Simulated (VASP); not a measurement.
Set up this calculation in VASP 6.6.1, as the native input.

```yaml
Task: single point
Functional: LDA
Potentials_or_basis: VASP PAW LDA potentials, release 64 (Mg, S)
Cutoff: 600 eV
k_mesh: 6 × 6 × 4
Occupations: gaussian, width 0.1 eV
Spin: no spin polarisation
Dipole_correction: no
Further_INCAR_settings: ALGO = Normal; EDIFF = 1e-06; NBANDS = 16
```

The structure of MgS lies in POSCAR:

```
MgS
1.0
    3.6272394084      0.0000000000      0.0000000000
    0.0000000000      3.6272394084      0.0000000000
    0.0000000000      0.0000000000      5.1296911574
Mg S
2 2
Direct
    0.0000000000      0.0000000000      0.0000000000
    0.5000000000      0.5000000000      0.5000000000
    0.5000000000      0.5000000000      0.0000000000
    0.0000000000      0.0000000000      0.5000000000
```

These files were run (other wordings do the same):

INCAR

```
PREC = Accurate
ENCUT = 600
EDIFF = 1E-6
ISMEAR = 0
SIGMA = 0.1
LREAL = False
LASPH = True
NELM = 120
ALGO = Normal
ISIF = 2
LWAVE = False
LCHARG = True
LELF = True
LVHAR = True
NBANDS = 16
GGA_COMPAT = False
```

KPOINTS

```
regular mesh
0
Gamma
  6 6 4
```

Potentials or basis: VASP PAW LDA potentials, release 64 (Mg, S).

Command:

```console
$ cat potpaw_LDA.64/Mg/POTCAR potpaw_LDA.64/S/POTCAR > POTCAR
$ mpirun -np 1 vasp_std > vasp.out
```

It gave:

The pressure is -0.6 GPa. The band gap on the k mesh is 2.65 eV.

It took 17 s on 1 thread of Intel Xeon 8481C, with other jobs on the host, peak memory 0.18 GiB.
